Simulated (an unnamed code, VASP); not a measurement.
BeZn3Te4: VASP beside the unnamed code

```
Be Zn Te
1.0
     6.05006    0.00000    0.00000
     0.00000    6.05006    0.00000
     0.00000    0.00000    6.05006
Be Zn Te
1 3 4
Direct
  0.00000 0.00000 0.00000
  0.00000 0.50000 0.50000
  0.50000 0.00000 0.50000
  0.50000 0.50000 0.00000
  0.23785 0.23785 0.23785
  0.76215 0.76215 0.23785
  0.76215 0.23785 0.76215
  0.23785 0.76215 0.76215
```

Alike in both runs: functional PBE; k mesh 6 × 6 × 6; occupations gaussian, width 0.02 eV; no spin polarisation.

The unnamed code relaxed the structure, and its values are those at the end. VASP's run is a single point on that final structure, the one shown.

```csv
,VASP,unnamed code
version,VASP 6.6.1,unnamed code
potentials or method,"VASP PAW PBE potentials, release 64 (Be, Zn, Te)","scalar-relativistic, plane waves, PAW"
plane-wave cutoff (eV),520,420
valence electrons in the cell,62,102
```

```csv
,VASP,unnamed code,unnamed code less VASP
gap on the k mesh at the Fermi level (eV),1.61,1.61,0.000
least direct gap on the mesh (eV),1.61,1.61,0.000
pressure (GPa),0.1,0.0,-0.09
```

VASP's potentials hold 62 valence electrons a cell and the unnamed code's 102, so a difference there can come from the potentials and not from the codes.

Spin-orbit coupling is off throughout.

Run times:

- unnamed code: 58 s of wall time on 1 thread of an Intel Xeon 6975P-C (Granite Rapids), started by `dft run input.yaml --threads 1 --pin off --max-ram 2560MiB --backend cpu --events-out ev --progress --plain --runs-dir out`.

Each time is that of a single run on a shared host, so it is rough. The unnamed code's time covers its whole relaxation, of 4 steps. The unnamed code was a development build.
